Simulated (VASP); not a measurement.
Here is a VASP 6.6.1 calculation.

File INCAR:

```
SYSTEM = TaN
  PREC = Accurate
  ENCUT = 520
  EDIFF = 1E-6
  ISMEAR = 0
  SIGMA = 0.15
  LREAL = .False.
  LASPH = .True.
  NELM = 60
  ALGO = Normal
  ISIF = 2
  LWAVE = .False.
  LCHARG = .False.
  GGA = PE
  NBANDS = 24
```

KPOINTS

```
Automatic mesh
0
Gamma
  15 15 8
  0 0 0
```

Contents of POSCAR:

```
TaN
1.0
    2.9168996769      0.0000000000      0.0000000000
   -1.4584498385      2.5261092205      0.0000000000
    0.0000000000      0.0000000000      5.9142266377
Ta N
2 2
Direct
    0.0000000000      0.0000000000      0.0000000000
    0.0000000000      0.0000000000      0.5000000000
    0.3333333333      0.6666666667      0.2500000000
    0.6666666667      0.3333333333      0.7500000000
```

Potentials or basis: VASP PAW PBE potentials, release 64 (Ta_pv, N).

Command:

```console
$ cat potpaw_PBE.64/Ta_pv/POTCAR potpaw_PBE.64/N/POTCAR > POTCAR
$ mpirun -np 1 vasp_std > vasp.out
```

Task: What does it give for the band gap on the k mesh?

Result: Zero (bands 16 and 17 overlap by 0.95 eV).

Task: Estimate the pressure.

Result: 0.8 GPa.

Stress tensor (GPa, compression positive):
```
0.88 0.00 0.00
0.00 0.88 0.00
0.00 0.00 0.73
```

Caveat: spin-orbit coupling is left out, which moves the levels of the heavy elements.

Timing: the PBE single point behind this (4 atoms in its input) took 3.4 min (wall time) on one MPI rank of virtual AMD Turin. The host was shared with other jobs, which can slow a run.
